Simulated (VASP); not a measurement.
Here is a VASP 6.6.1 calculation.

Contents of INCAR:

```
SYSTEM = ZrC
PREC     = Accurate       ! precision mode
ENCUT    = 600            ! plane-wave cutoff, eV
EDIFF    = 1E-8           ! SCF threshold, eV
ISMEAR   = -1             ! smearing method
SIGMA    = 0.15           ! smearing width, eV
LREAL    = .False.        ! projectors in reciprocal space
LASPH    = .True.         ! aspherical terms in the spheres
NELM     = 100            ! most SCF steps
ALGO     = Normal         ! electronic algorithm
ISIF     = 3              ! what is computed and relaxed
LWAVE    = .False.        ! write WAVECAR
LCHARG   = .True.         ! write CHGCAR
GGA      = PE             ! functional
NBANDS   = 15             ! bands
IBRION   = 6              ! ionic algorithm
NFREE    = 2            
POTIM    = 0.015          ! step
NSW      = 1              ! ionic steps
```

KPOINTS

```
Automatic mesh
0
Gamma
  16 16 16
  0 0 0
```

The input POSCAR:

```
ZrC
1.0
    0.0000000000      2.3545050691      2.3545050691
    2.3545050691      0.0000000000      2.3545050691
    2.3545050691      2.3545050691      0.0000000000
Zr C
1 1
Direct
    0.5000000000      0.5000000000      0.5000000000
    0.0000000000      0.0000000000      0.0000000000
```

Potentials or basis: VASP PAW PBE potentials, release 64 (Zr_sv, C).

Launch:

```bash
$ cat potpaw_PBE.64/Zr_sv/POTCAR potpaw_PBE.64/C/POTCAR > POTCAR
$ mpirun -np 1 vasp_std > vasp.out
```

Question: Estimate the elastic constants C11, C12, C44.

Answer: 461, 103, 153 GPa.

Question: What does it give for the Voigt bulk modulus?

Answer: 223 GPa.

Question: Predict the highest phonon frequency at Γ.

Answer: 421 cm⁻¹.

Phonon frequencies in cm⁻¹ (negative: imaginary):
```
              q point        frequencies
(0.000, 0.000, 0.000)  0 0 0 421 421 421
```

Time and hardware: the PBE elastic-constant run behind this (2 atoms in its input) took 33 min of wall time on one MPI rank of Intel Xeon 6975P-C (Granite Rapids). The host was shared with other jobs.
